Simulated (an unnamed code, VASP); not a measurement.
Two plane-wave programs on OsC3

```
CELL_PARAMETERS angstrom
3.24809 0.00000 0.00000
0.00000 3.24809 0.00000
0.00000 0.00000 3.24809
ATOMIC_POSITIONS crystal
Os 0.00000 0.00000 0.00000
C 0.00000 0.50000 0.50000
C 0.50000 0.00000 0.50000
C 0.50000 0.50000 0.00000
```

Alike in both runs: functional PBE; k mesh 14 × 14 × 14; occupations gaussian, width 0.1 eV; no spin polarisation.

The unnamed code relaxed the structure, and its values are those at the end. VASP's run is a single point on that final structure, the one shown.

```csv
,VASP,unnamed code
version,VASP 6.6.1,unnamed code
potentials or method,"VASP PAW PBE potentials, release 64 (Os, C)","scalar-relativistic, plane waves, PAW"
plane-wave cutoff (eV),520,420
valence electrons in the cell,20,28
```

The unnamed code gave:

```
gap on the k mesh at the Fermi level (eV) : none
pressure (GPa)                            : 0.0
```

**Question.** Which values does VASP return?

**Answer.** gap on the k mesh at the Fermi level (eV): none; pressure (GPa): 2.1.

A gap of «none» marks a metal or a gap that the smearing closes. VASP's potentials hold 20 valence electrons a cell and the unnamed code's 28, so a difference there can come from the potentials and not from the codes.

Neither program's run includes spin-orbit coupling.

How long it took:

- unnamed code: 6.4 s of wall time on 1 thread of an Intel Xeon 6975P-C (Granite Rapids), started by `dft run input.yaml --threads 1 --pin off --max-ram 2560MiB --backend cpu --events-out ev --progress --plain --runs-dir out`.

Each time is that of a single run on a host shared with other jobs, which can slow it. The unnamed code's time covers its whole relaxation, of 3 steps. The unnamed code was a development build.
